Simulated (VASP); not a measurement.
# InPd (Pm-3m) in VASP: electric field gradients with r2SCAN

Aim: the electric field gradients of InPd with r2SCAN.

Program: VASP 6.6.1. These are calculated values, not measurements. Logs are shortened: lines on timing, memory, paths and dates and some standing lists are left out, and cuts for length are marked.

## (1) The cell of the first run

It takes space group Pm-3m (No. 221, cubic). Conventional cell: a = 3.272 Å, b = 3.272 Å, c = 3.272 Å, α = 90.00°, β = 90.00°, γ = 90.00°. Within 3.7 Å of In (site symmetry m-3m) lie 8 Pd at 2.83 Å and 6 In at 3.27 Å. Within 3.7 Å of Pd (site symmetry m-3m) lie 8 In at 2.83 Å and 6 Pd at 3.27 Å.

## (2) Electric field gradients, r2SCAN

POSCAR

```
InPd
1.0
    3.2718847800      0.0000000000      0.0000000000
    0.0000000000      3.2718847800      0.0000000000
    0.0000000000      0.0000000000      3.2718847800
In Pd
1 1
Direct
    0.0000000000      0.0000000000      0.0000000000
    0.5000000000      0.5000000000      0.5000000000
```

INCAR.step1

```
SYSTEM = InPd
ALGO = Normal
EDIFF = 1E-5
ENCUT = 440
GGA = PE
GGA_COMPAT = .FALSE.
ISMEAR = -1
LASPH = .TRUE.
LCHARG = .FALSE.
LREAL = .FALSE.
LWAVE = .TRUE.
NBANDS = 18
NELM = 120
PREC = Accurate
SIGMA = 0.05
```

INCAR.step2

```
SYSTEM = InPd
ALGO = Normal
EDIFF = 1E-8
ENCUT = 440
GGA_COMPAT = .FALSE.
ISIF = 2
ISMEAR = -1
ISTART = 1
LASPH = .TRUE.
LCHARG = .FALSE.
LEFG = .TRUE.
LMIXTAU = .TRUE.
LREAL = .FALSE.
LWAVE = .FALSE.
METAGGA = R2SCAN
NBANDS = 18
NELM = 120
PREC = Accurate
SIGMA = 0.05
```

KPOINTS

```
k-points
0
G
  10 10 10
  0 0 0
```

Potentials or basis: VASP PAW PBE potentials, release 64 (In_d, Pd).

Launch:

```console
$ cat potpaw_PBE.64/In_d/POTCAR potpaw_PBE.64/Pd/POTCAR > POTCAR
$ cp INCAR.step1 INCAR
$ mpirun -np 1 vasp_std > vasp.out
$ cp INCAR.step2 INCAR
$ mpirun -np 1 vasp_std > vasp.out
```

OUTCAR:

```text
SYSTEM = InPd
   EDIFF = 1E-8
   ENCUT = 440
   ISIF = 2
   ISMEAR = -1
   ISTART = 1
   LASPH = .TRUE.
   LREAL = .FALSE.
   METAGGA = R2SCAN
   NELM = 120
   PREC = Accurate

 ion  position               nearest neighbor table
   1  0.000  0.000  0.000-   2 2.83   2 2.83   2 2.83   2 2.83   2 2.83   2 2.83   2 2.83   2 2.83

   2  0.500  0.500  0.500-   1 2.83   1 2.83   1 2.83   1 2.83   1 2.83   1 2.83   1 2.83   1 2.83

  LATTYP: Found a simple cubic cell.
 ALAT       =     3.2718847800

  Lattice vectors:

 A1 = (   3.2718847800,   0.0000000000,   0.0000000000)
 A2 = (   0.0000000000,   3.2718847800,   0.0000000000)
 A3 = (   0.0000000000,   0.0000000000,   3.2718847800)

Analysis of symmetry for initial positions (statically):
=====================================================================
 Subroutine PRICEL returns:
 Original cell was already a primitive cell.

 Routine SETGRP: Setting up the symmetry group for a
 simple cubic supercell.

 Subroutine GETGRP returns: Found 48 space group operations
 (whereof 48 operations were pure point group operations)
 out of a pool of 48 trial point group operations.

The static configuration has the point symmetry O_h .

Analysis of symmetry for dynamics (positions and initial velocities):
=====================================================================
 Subroutine PRICEL returns:
 Original cell was already a primitive cell.

 Routine SETGRP: Setting up the symmetry group for a
 simple cubic supercell.

 Subroutine GETGRP returns: Found 48 space group operations
 (whereof 48 operations were pure point group operations)
 out of a pool of 48 trial point group operations.

The dynamic configuration has the point symmetry O_h .

 Subroutine INISYM returns: Found 48 space group operations
 (whereof 48 operations are pure point group operations),
 and found     1 'primitive' translations

----------------------------------------------------------------------------------------

                                     Primitive cell

  volume of cell :      35.0263

  direct lattice vectors                    reciprocal lattice vectors
     3.271884780  0.000000000  0.000000000     0.305634234  0.000000000  0.000000000
[... 115 lines left out ...]
   LEPSILON=     F    determine dielectric tensor
   LRPA    =     F    only Hartree local field effects (RPA)
 non-spin polarized calculation
  energy-cutoff  :      440.00
  volume of cell :       35.03
 maximum number of plane-waves:       756
 NGX is ok and might be reduce to    24

 number of electron      22.9999997 magnetization

 Free energy of the ion-electron system (eV)
  ---------------------------------------------------
  ext. energy  EPLUGINS =         0.00000000
  ---------------------------------------------------
  free energy    TOTEN  =       -46.64327341 eV

  energy without entropy =      -46.63547208  energy(sigma->0) =      -46.63937274

 E-fermi :  10.5681     XC(G=0): -13.2452

 val. band max:       10.4383251805   @ k =   0.4000   0.4000   0.4000
 cond. band min:      10.5733158641   @ k =   0.5000   0.4000   0.3000
 fundamental gap:      0.1349906836
 Fermi energy:        10.5680761726

 k-point     1 :       0.0000    0.0000    0.0000
  band No.  band energies     occupation
      1      -5.1541      2.00000
      2      -5.1541      2.00000
      3      -4.7296      2.00000
      4      -4.7296      2.00000
      5      -4.7296      2.00000
      6      -0.0459      2.00000
[... 481 lines left out ...]
      5      -4.7376      2.00000
      6       1.7275      2.00000
[... 10 lines left out ...]
     17      23.1870      0.00000
     18      23.8491      0.00000

 [... further k-points ...]
[... 5 lines left out ...]
  --------------------------------------------------------------------------------------
  -------------------------------------------------------------------------------------
  Total        0.0432836      0.0432836      0.0432836     -0.0000000     -0.0000000      0.0000000
  in kB        1.9798827      1.9798827      1.9798827     -0.0000000     -0.0000000      0.0000000
  external PRESSURE =       1.9798827 kB  Pullay stress =       0.0000000 kB

 VOLUME and BASIS-vectors are now :
 -----------------------------------------------------------------------------
  energy-cutoff  :      440.00
  volume of cell :       35.03
      direct lattice vectors                 reciprocal lattice vectors
     3.271884780  0.000000000  0.000000000     0.305634234  0.000000000  0.000000000
     0.000000000  3.271884780  0.000000000     0.000000000  0.305634234  0.000000000
     0.000000000  0.000000000  3.271884780     0.000000000  0.000000000  0.305634234

 POSITION                                       TOTAL-FORCE (eV/Angst)
 -----------------------------------------------------------------------------------
      0.00000      0.00000      0.00000         0.000000      0.000000      0.000000
      1.63594      1.63594      1.63594         0.000000      0.000000      0.000000
 -----------------------------------------------------------------------------------
    total drift:                                0.000000      0.000000     -0.000000

  FREE ENERGIE OF THE ION-ELECTRON SYSTEM (eV)
  ---------------------------------------------------
  free  energy   TOTEN  =       -46.6432734082 eV

  energy  without entropy=      -46.6354720758  energy(sigma->0) =      -46.63937274

 Electric field gradients (V/A^2)
---------------------------------------------------------------------
 ion       V_xx      V_yy      V_zz      V_xy      V_xz      V_yz
---------------------------------------------------------------------
   1      -0.000     0.000     0.000    -0.000     0.000     0.000
   2       0.000    -0.000     0.000     0.000    -0.000    -0.000
---------------------------------------------------------------------

 Electric field gradients after diagonalization (V/A^2)
 (convention: |V_zz| > |V_xx| > |V_yy|)
----------------------------------------------------------------------
 ion       V_xx      V_yy      V_zz     asymmetry (V_yy - V_xx)/ V_zz
----------------------------------------------------------------------
   1      -0.000     0.000     0.000       0.125
   2       0.000    -0.000     0.000      -0.438
----------------------------------------------------------------------

           NMR quadrupolar parameters

 Cq : quadrupolar parameter    Cq=e*Q*V_zz/h
 eta: asymmetry parameters     (V_yy - V_xx)/ V_zz
 Q  : nuclear electric quadrupole moment in mb (millibarn)
----------------------------------------------------------------------
 ion       Cq(MHz)       eta       Q (mb)
----------------------------------------------------------------------
   1       0.000       0.125       1.000
   2       0.000      -0.438       1.000
----------------------------------------------------------------------
```

Run time: 2.1 min. Hardware: 1 thread of Intel Xeon 8481C, shared host; peak memory 0.16 GiB.

Results:

```yaml
Free_energy: -46.6433 eV
Pressure: 0.2 GPa
Band_gap_on_the_k_mesh: zero (an odd number of electrons rules out a gap without spin polarisation)
Largest_electric_field_gradient_by_atom: under 0.05 V/Å² on every atom
```

Caveat: the PAW data sets were made with another functional, which shifts forces and pressure a little; spin-orbit coupling is left out, which moves the levels of the heavy elements.

The gap in the log of VASP goes by the Fermi energy; the results here count the filled bands.